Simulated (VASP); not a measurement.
# GaN (P6_3mc) in VASP: a series of runs

GaN is run at these levels: PBE; tasks: single point.

All numbers are computed with VASP 6.6.1; they aren't measurements. Logs are shortened: lines on timing, memory, paths and dates and some standing lists are left out, and cuts for length are marked.

### Step 1. The cell of the first run

The structure is hexagonal, space group P6_3mc (No. 186). The conventional cell has a = 3.153 Å, b = 3.153 Å, c = 5.123 Å, α = 90.00°, β = 90.00°, γ = 120.00°. Ga (site symmetry 3m) has 4 N at 1.92 to 1.93 Å within 2.5 Å. Within 2.5 Å of N (site symmetry 3m) lie 4 Ga at 1.92 to 1.93 Å.

### Step 2. Single point, PBE

The input, INCAR:

```
ALGO = Normal ; EDIFF = 1E-6
ENCUT = 600 ; GGA = PE
GGA_COMPAT = False ; ISIF = 2
ISMEAR = 0 ; LASPH = True
LCHARG = False ; LREAL = False
LWAVE = False ; NBANDS = 26
NELM = 120 ; PREC = Accurate
SIGMA = 0.01
```

The input, KPOINTS:

```
k-points
0
Gamma
  6 6 4
```

The input, POSCAR:

```
GaN
1.0
    3.1532760475      0.0000000000      0.0000000000
   -1.5766380237      2.7308173764      0.0000000000
    0.0000000000      0.0000000000      5.1225861828
Ga N
2 2
Direct
    0.3333333333      0.6666666667      0.0000000000
    0.6666666667      0.3333333333      0.5000000000
    0.3333333333      0.6666666667      0.3750000000
    0.6666666667      0.3333333333      0.8750000000
```

Potentials or basis: VASP PAW PBE potentials, release 64 (Ga_d, N).

The run is started by

```sh
$ cat potpaw_PBE.64/Ga_d/POTCAR potpaw_PBE.64/N/POTCAR > POTCAR
$ mpirun -np 1 vasp_std > vasp.out
```

OUTCAR:

```text
EDIFF = 1E-6
   ENCUT = 600
   GGA = PE
   ISIF = 2
   ISMEAR = 0
   LASPH = True
   LREAL = False
   NELM = 120
   PREC = Accurate

 ion  position               nearest neighbor table
   1  0.333  0.667  0.000-   3 1.92   4 1.93   4 1.93   4 1.93
   2  0.667  0.333  0.500-   4 1.92   3 1.93   3 1.93   3 1.93
   3  0.333  0.667  0.375-   1 1.92   2 1.93   2 1.93   2 1.93
   4  0.667  0.333  0.875-   2 1.92   1 1.93   1 1.93   1 1.93

  LATTYP: Found a hexagonal cell.
 ALAT       =     3.1532760475
 C/A-ratio  =     1.6245283019

  Lattice vectors:

 A1 = (   3.1532760475,   0.0000000000,   0.0000000000)
 A2 = (  -1.5766380237,   2.7308173764,   0.0000000000)
 A3 = (   0.0000000000,   0.0000000000,   5.1225861828)

Analysis of symmetry for initial positions (statically):
=====================================================================
 Subroutine PRICEL returns:
 Original cell was already a primitive cell.

 Routine SETGRP: Setting up the symmetry group for a
 hexagonal supercell.

 Subroutine GETGRP returns: Found 12 space group operations
 (whereof  6 operations were pure point group operations)
 out of a pool of 24 trial point group operations.

The static configuration has the point symmetry C_3v.
 The point group associated with its full space group is C_6v.

Analysis of symmetry for dynamics (positions and initial velocities):
=====================================================================
 Subroutine PRICEL returns:
 Original cell was already a primitive cell.

 Routine SETGRP: Setting up the symmetry group for a
 hexagonal supercell.

 Subroutine GETGRP returns: Found 12 space group operations
 (whereof  6 operations were pure point group operations)
 out of a pool of 24 trial point group operations.

The dynamic configuration has the point symmetry C_3v.
 The point group associated with its full space group is C_6v.

 Subroutine INISYM returns: Found 12 space group operations
 (whereof  6 operations are pure point group operations),
 and found     1 'primitive' translations

----------------------------------------------------------------------------------------

                                     Primitive cell

  volume of cell :      44.1107

  direct lattice vectors                    reciprocal lattice vectors
     3.153276047  0.000000000  0.000000000     0.317130497  0.183095363  0.000000000
    -1.576638024  2.730817376  0.000000000     0.000000000  0.366190727  0.000000000
     0.000000000  0.000000000  5.122586183     0.000000000  0.000000000  0.195213895

  length of vectors
     3.153276047  3.153276233  5.122586183     0.366190748  0.366190727  0.195213895

  position of ions in fractional coordinates (direct lattice)
     0.333333333  0.666666667  0.000000000
     0.666666667  0.333333333  0.500000000
     0.333333333  0.666666667  0.375000000
     0.666666667  0.333333333  0.875000000

  ion indices of the primitive-cell ions
   primitive index   ion index
                 1           1
                 2           2
                 3           3
                 4           4

----------------------------------------------------------------------------------------

 KPOINTS: k-points

Automatic generation of k-mesh.
 Grid dimensions read from file:
 generate k-points for:    6    6    4

 Generating k-lattice:

  Cartesian coordinates                     Fractional coordinates (reciprocal lattice)
     0.052855083  0.030515894  0.000000000     0.166666667  0.000000000  0.000000000
     0.000000000  0.061031788  0.000000000     0.000000000  0.166666667  0.000000000
     0.000000000  0.000000000  0.048803474     0.000000000  0.000000000  0.250000000

  Length of vectors
     0.061031791  0.061031788  0.048803474

  Shift w.r.t. Gamma in fractional coordinates (k-lattice)
     0.000000000  0.000000000  0.000000000

 Subroutine IBZKPT returns following result:
 ===========================================

 Found     21 irreducible k-points:

 Following reciprocal coordinates:
            Coordinates               Weight
  0.000000  0.000000  0.000000      1.000000
  0.166667 -0.000000  0.000000      6.000000
  0.333333 -0.000000  0.000000      6.000000
  0.500000 -0.000000  0.000000      3.000000
  0.166667  0.166667  0.000000      6.000000
  0.333333  0.166667  0.000000     12.000000
[... 13 lines left out ...]
  0.333333  0.166667  0.500000     12.000000
  0.333333  0.333333  0.500000      2.000000
   k-points           NKPTS =     21   k-points in BZ     NKDIM =     21   number of bands    NBANDS=     26
   number of dos      NEDOS =    301   number of ions     NIONS =      4
   total plane-waves  NPLWV =  32928
   dimension x,y,z NGX =    28 NGY =   28 NGZ =   42
   dimension x,y,z NGXF=    56 NGYF=   56 NGZF=   84
   ions per type =               2   2
   NGX,Y,Z   is equivalent  to a cutoff of  14.76, 14.76, 13.63 a.u.
   NGXF,Y,Z  is equivalent  to a cutoff of  29.52, 29.52, 27.26 a.u.
 SYSTEM =  unknown system
   PREC   = accura    normal or accurate (medium, high low for compatibility)
   ISTART =      0    job   : 0-new  1-cont  2-samecut
   ICHARG =      2    charge: 1-file 2-atom 10-const
   ISPIN  =      1    spin polarized calculation?
   LNONCOLLINEAR =      F non collinear calculations
   LSORBIT =      F    spin-orbit coupling
   LASPH  =      T    aspherical Exc in radial PAW
   ENCUT  =  600.0 eV  44.10 Ry    6.64 a.u.   6.30  6.30 10.23*2*pi/ulx,y,z
   NELM   =    120;   NELMIN=  2; NELMDL= -5     # of ELM steps
   EDIFF  = 0.1E-05   stopping-criterion for ELM
   LREAL  =      F    real-space projection
[... 7 lines left out ...]
   TEBEG  =    0.0;   TEEND  =   0.0 temperature during run
   PSTRESS=    0.0 pullay stress
   NELECT =      36.0000    total number of electrons
   NUPDOWN=      -1.0000    fix difference up-down
   EMIN   =  10.00;   EMAX   =-10.00  energy-range for DOS
   EFERMI =   0.00;   METHOD = LEGACY
   ISMEAR =     0;   SIGMA  =   0.01  broadening in eV -4-tet -1-fermi 0-gaus
   EFERMI_NEDOS =   21; number of points for ismear=-14 and -15
   IALGO  =     38    algorithm
   IMIX   =      4    mixing-type and parameters
     AMIX     =   0.40;   BMIX     =  1.00
     AMIX_MAG =   1.60;   BMIX_MAG =  1.00
  volume/ion in A,a.u.               =      11.03        74.42
  Fermi-wavevector in a.u.,A,eV,Ry     =   1.529893  2.891078 31.845418  2.340572
  Thomas-Fermi vector in A             =   2.637451
   LORBIT       =      0    0 simple, 1 ext, 2 COOP (PROOUT), +10 PAW based schemes
   GGA     = PE    functional components
   LHFCALC =     F    Hartree Fock is set to
   AEXX    =    0.0000 exact exchange contribution
   IVDW    =     0    specifies the selected vdW correction
   LEPSILON=     F    determine dielectric tensor
   LRPA    =     F    only Hartree local field effects (RPA)
 non-spin polarized calculation
 Gauss-broadening in eV      SIGMA  =   0.01
  energy-cutoff  :      600.00
  volume of cell :       44.11
 maximum number of plane-waves:      1496
 NGX is ok and might be reduce to    28

 number of electron      35.9999991 magnetization

 Free energy of the ion-electron system (eV)
  ---------------------------------------------------
  ext. energy  EPLUGINS =         0.00000000
  ---------------------------------------------------
  free energy    TOTEN  =       -24.21272863 eV

  energy without entropy =      -24.21272863  energy(sigma->0) =      -24.21272863

 E-fermi :   5.8121     XC(G=0): -11.8585

 val. band max:        5.7162519995   @ k =   0.0000   0.0000   0.0000
 cond. band min:       7.8592132690   @ k =   0.0000   0.0000   0.0000
 fundamental gap:      2.1429612695
 Fermi energy:         5.8120940552

 k-point     1 :       0.0000    0.0000    0.0000
  band No.  band energies     occupation
      1     -10.5780      2.00000
      2      -9.5343      2.00000
      3      -7.7665      2.00000
      4      -7.7435      2.00000
      5      -7.7435      2.00000
      6      -7.6735      2.00000
[... 18 lines left out ...]
     25      17.6762      0.00000
     26      17.6762      0.00000

 k-point     2 :       0.1667   -0.0000    0.0000
  band No.  band energies     occupation
      1     -10.3044      2.00000
      2      -9.4656      2.00000
      3      -7.7306      2.00000
      4      -7.7062      2.00000
      5      -7.6687      2.00000
      6      -7.6281      2.00000
[... 18 lines left out ...]
     25      17.3913      0.00000
     26      18.1988      0.00000

 k-point     3 :       0.3333   -0.0000    0.0000
  band No.  band energies     occupation
      1      -9.7792      2.00000
      2      -9.3704      2.00000
      3      -7.6898      2.00000
      4      -7.6671      2.00000
      5      -7.5844      2.00000
      6      -7.5093      2.00000
[... 18 lines left out ...]
     25      17.5184      0.00000
     26      19.3094      0.00000

 k-point     4 :       0.5000   -0.0000    0.0000
  band No.  band energies     occupation
      1      -9.5583      2.00000
      2      -9.3454      2.00000
      3      -7.6943      2.00000
      4      -7.6650      2.00000
      5      -7.5614      2.00000
      6      -7.5129      2.00000
[... 18 lines left out ...]
     25      18.3705      0.00000
     26      19.4402      0.00000
[... 409 lines left out ...]
      1      -9.5559      2.00000
      2      -9.5559      2.00000
      3      -7.6531      2.00000
      4      -7.6531      2.00000
      5      -7.6235      2.00000
      6      -7.6235      2.00000
[... 18 lines left out ...]
     25      17.6937      0.00000
     26      17.6937      0.00000

 k-point    20 :       0.3333    0.1667    0.5000
  band No.  band energies     occupation
      1      -9.3909      2.00000
      2      -9.3909      2.00000
      3      -7.6583      2.00000
      4      -7.6583      2.00000
      5      -7.5769      2.00000
      6      -7.5769      2.00000
[... 18 lines left out ...]
     25      18.3894      0.00000
     26      18.3894      0.00000

 k-point    21 :       0.3333    0.3333    0.5000
  band No.  band energies     occupation
      1      -9.3459      2.00000
      2      -9.3459      2.00000
      3      -7.6170      2.00000
      4      -7.6170      2.00000
      5      -7.5953      2.00000
      6      -7.5953      2.00000
[... 18 lines left out ...]
     25      19.9004      0.00000
     26      19.9105      0.00000

------------------------ aborting loop because EDIFF is reached ----------------------------------------

  FORCE on cell =-STRESS in cart. coord.  units (eV):
  Direction    XX          YY          ZZ          XY          YZ          ZX
  --------------------------------------------------------------------------------------
  -------------------------------------------------------------------------------------
  Total        3.2563272      3.2563277      3.9021106      0.0000000      0.0000000      0.0000000
  in kB      118.2754749    118.2754935    141.7314529      0.0000000      0.0000000      0.0000000
  external PRESSURE =     126.0941404 kB  Pullay stress =       0.0000000 kB

 VOLUME and BASIS-vectors are now :
 -----------------------------------------------------------------------------
  energy-cutoff  :      600.00
  volume of cell :       44.11
      direct lattice vectors                 reciprocal lattice vectors
     3.153276047  0.000000000  0.000000000     0.317130497  0.183095363  0.000000000
    -1.576638024  2.730817376  0.000000000     0.000000000  0.366190727  0.000000000
     0.000000000  0.000000000  5.122586183     0.000000000  0.000000000  0.195213895

 POSITION                                       TOTAL-FORCE (eV/Angst)
 -----------------------------------------------------------------------------------
     -0.00000      1.82054      0.00000        -0.000000      0.000000     -0.141637
      1.57664      0.91027      2.56129         0.000000      0.000000     -0.141637
     -0.00000      1.82054      1.92097         0.000000     -0.000000      0.141637
      1.57664      0.91027      4.48226        -0.000000      0.000000      0.141637
 -----------------------------------------------------------------------------------
    total drift:                               -0.000000     -0.000000     -0.000130

  FREE ENERGIE OF THE ION-ELECTRON SYSTEM (eV)
  ---------------------------------------------------
  free  energy   TOTEN  =       -24.2127286321 eV

  energy  without entropy=      -24.2127286321  energy(sigma->0) =      -24.21272863
```

Wall time 67 s (1 thread of Intel Xeon 8259CL, shared host); peak memory 0.18 GiB.

Results:

| Property | Result |
| --- | --- |
| Free energy | -24.2127 eV |
| Pressure | 12.6 GPa |
| Largest force | 0.142 eV/Å |
| Band gap on the k mesh | 2.14 eV |

Forces on the atoms (eV/Å):
```
Ga   0.000  0.000 -0.142
Ga   0.000  0.000 -0.142
N    0.000  0.000  0.142
N    0.000  0.000  0.142
```

Stress tensor (GPa, compression positive):
```
11.83  0.00  0.00
 0.00 11.83  0.00
 0.00  0.00 14.17
```

Caveat: the cell stands under pressure. As with any semilocal functional, this PBE gap is likely too small.

### Step 3. Single point, PBE

This run uses another cell than the first one, of 11.59 Å³/atom.

The input, INCAR:

```
SYSTEM = GaN
  PREC = Accurate
  ENCUT = 600
  EDIFF = 1E-6
  ISMEAR = 0
  SIGMA = 0.01
  LREAL = .FALSE.
  LASPH = .TRUE.
  NELM = 120
  ALGO = Normal
  ISIF = 2
  LWAVE = .FALSE.
  LCHARG = .TRUE.
  GGA = PE
  LELF = .TRUE.
  LVHAR = .TRUE.
  NBANDS = 26
  GGA_COMPAT = .FALSE.
```

The input, KPOINTS:

```
Automatic mesh
0
G
  6 6 4
  0 0 0
```

The input, POSCAR:

```
GaN
1.0
    3.2062821836      0.0000000000      0.0000000000
   -1.6031410918      2.7767220404      0.0000000000
    0.0000000000      0.0000000000      5.2086961511
Ga N
2 2
Direct
    0.3333333333      0.6666666667      0.0000000000
    0.6666666667      0.3333333333      0.5000000000
    0.3333333333      0.6666666667      0.3750000000
    0.6666666667      0.3333333333      0.8750000000
```

Potentials or basis: VASP PAW PBE potentials, release 64 (Ga_d, N).

The run is started by

```sh
$ cat potpaw_PBE.64/Ga_d/POTCAR potpaw_PBE.64/N/POTCAR > POTCAR
$ mpirun -np 1 vasp_std > vasp.out
```

Run time: 80 s. Hardware: 1 thread of Intel Xeon 8259CL, shared host; peak memory 0.19 GiB.

The run converged. Its results:

- Free energy: -24.3189 eV
- Pressure: 2.4 GPa
- Largest force: 0.128 eV/Å
- Band gap on the k mesh: 1.80 eV

Forces in eV/Å, atoms in the order of the input:
```
Ga   0.000  0.000 -0.128
Ga   0.000  0.000 -0.128
N    0.000  0.000  0.128
N    0.000  0.000  0.128
```

Stress tensor (GPa, compression positive):
```
1.78 0.00 0.00
0.00 1.78 0.00
0.00 0.00 3.68
```

Levels at points of the mesh, in eV from the valence-band top:
```tsv
k point	band 15	band 16	band 17	band 18	band 19	band 20	band 21	band 22
(0.00, 0.00, 0.00)	-1.03	-0.06	0.00	0.00	1.80	4.14	9.11	9.78
(0.50, 0.00, 0.00)	-4.17	-2.70	-2.19	-0.96	5.00	5.46	6.01	8.46
(0.00, 0.00, 0.50)	-0.53	-0.53	-0.53	-0.53	4.13	4.13	8.41	8.41
(0.50, 0.00, 0.50)	-1.90	-1.90	-1.88	-1.88	4.35	4.35	7.68	7.68
```

### Step 4. Single point, PBE

This run uses another cell than the first one, of 11.88 Å³/atom.

The input, INCAR:

```
PREC = Accurate ; ENCUT = 600
EDIFF = 1E-6 ; ISMEAR = 0
SIGMA = 0.01 ; LREAL = F
LASPH = T ; NELM = 120
ALGO = Normal ; ISIF = 2
LWAVE = F ; LCHARG = T
GGA = PE ; LELF = T
LVHAR = T ; NBANDS = 26
GGA_COMPAT = F
```

The input, KPOINTS:

```
Automatic mesh
0
Gamma
  6 6 4
```

The input, POSCAR:

```
GaN
1.0
    3.2321404147      0.0000000000      0.0000000000
   -1.6160702073      2.7991159272      0.0000000000
    0.0000000000      0.0000000000      5.2507035793
Ga N
2 2
Direct
    0.3333333333      0.6666666667      0.0000000000
    0.6666666667      0.3333333333      0.5000000000
    0.3333333333      0.6666666667      0.3750000000
    0.6666666667      0.3333333333      0.8750000000
```

Potentials or basis: VASP PAW PBE potentials, release 64 (Ga_d, N).

The run is started by

```sh
$ cat potpaw_PBE.64/Ga_d/POTCAR potpaw_PBE.64/N/POTCAR > POTCAR
$ mpirun -np 1 vasp_std > vasp.out
```

OUTCAR:

```text
PREC = Accurate
   ENCUT = 600
   EDIFF = 1E-6
   ISMEAR = 0
   LREAL = F
   LASPH = T
   NELM = 120
   ISIF = 2
   GGA = PE

 ion  position               nearest neighbor table
   1  0.333  0.667  0.000-   3 1.97   4 1.98   4 1.98   4 1.98
   2  0.667  0.333  0.500-   4 1.97   3 1.98   3 1.98   3 1.98
   3  0.333  0.667  0.375-   1 1.97   2 1.98   2 1.98   2 1.98
   4  0.667  0.333  0.875-   2 1.97   1 1.98   1 1.98   1 1.98

  LATTYP: Found a hexagonal cell.
 ALAT       =     3.2321404147
 C/A-ratio  =     1.6245283019

  Lattice vectors:

 A1 = (   3.2321404147,   0.0000000000,   0.0000000000)
 A2 = (  -1.6160702073,   2.7991159272,   0.0000000000)
 A3 = (   0.0000000000,   0.0000000000,   5.2507035793)

Analysis of symmetry for initial positions (statically):
=====================================================================
 Subroutine PRICEL returns:
 Original cell was already a primitive cell.

 Routine SETGRP: Setting up the symmetry group for a
 hexagonal supercell.

[... 165 lines left out ...]
  free energy    TOTEN  =       -24.32252177 eV

  energy without entropy =      -24.32252177  energy(sigma->0) =      -24.32252177

 E-fermi :   4.9697     XC(G=0): -11.4617

 val. band max:        4.9137463989   @ k =   0.0000   0.0000   0.0000
 cond. band min:       6.5566459641   @ k =   0.0000   0.0000   0.0000
 fundamental gap:      1.6428995652
 Fermi energy:         4.9697400428

 k-point     1 :       0.0000    0.0000    0.0000
  band No.  band energies     occupation
      1     -10.7480      2.00000
      2      -9.9526      2.00000
      3      -8.5149      2.00000
      4      -8.4960      2.00000
      5      -8.4959      2.00000
      6      -8.4409      2.00000
[... 598 lines left out ...]
     25      18.6131      0.00000
     26      18.6401      0.00000

------------------------ aborting loop because EDIFF is reached ----------------------------------------

  FORCE on cell =-STRESS in cart. coord.  units (eV):
  Direction    XX          YY          ZZ          XY          YZ          ZX
  --------------------------------------------------------------------------------------
  -------------------------------------------------------------------------------------
  Total       -0.6690326     -0.6690328     -0.1642037     -0.0000000      0.0000000      0.0000000
  in kB      -22.5646857    -22.5646892     -5.5381540     -0.0000000      0.0000000      0.0000000
  external PRESSURE =     -16.8891763 kB  Pullay stress =       0.0000000 kB

 VOLUME and BASIS-vectors are now :
 -----------------------------------------------------------------------------
  energy-cutoff  :      600.00
  volume of cell :       47.50
      direct lattice vectors                 reciprocal lattice vectors
     3.232140415  0.000000000  0.000000000     0.309392499  0.178627829  0.000000000
    -1.616070207  2.799115927  0.000000000     0.000000000  0.357255657  0.000000000
     0.000000000  0.000000000  5.250703579     0.000000000  0.000000000  0.190450667

 POSITION                                       TOTAL-FORCE (eV/Angst)
 -----------------------------------------------------------------------------------
     -0.00000      1.86608      0.00000        -0.000000     -0.000000     -0.121796
      1.61607      0.93304      2.62535         0.000000     -0.000000     -0.121796
     -0.00000      1.86608      1.96901        -0.000000      0.000000      0.121796
      1.61607      0.93304      4.59437        -0.000000      0.000000      0.121796
 -----------------------------------------------------------------------------------
    total drift:                                0.000000      0.000001     -0.000033

  FREE ENERGIE OF THE ION-ELECTRON SYSTEM (eV)
  ---------------------------------------------------
  free  energy   TOTEN  =       -24.3225217742 eV

  energy  without entropy=      -24.3225217742  energy(sigma->0) =      -24.32252177
```

Run time: 55 s. Hardware: 1 thread of Intel Xeon 8259CL, shared host; peak memory 0.18 GiB.

Results:

- Free energy: -24.3225 eV
- Pressure: -1.7 GPa
- Largest force: 0.122 eV/Å
- Band gap on the k mesh: 1.64 eV

Forces on the atoms (eV/Å):
```
Ga   0.000  0.000 -0.122
Ga   0.000  0.000 -0.122
N    0.000  0.000  0.122
N    0.000  0.000  0.122
```

Stress tensor (GPa, compression positive):
```
-2.26  0.00  0.00
 0.00 -2.26  0.00
 0.00  0.00 -0.55
```

(Continued in part 2 of 2.)
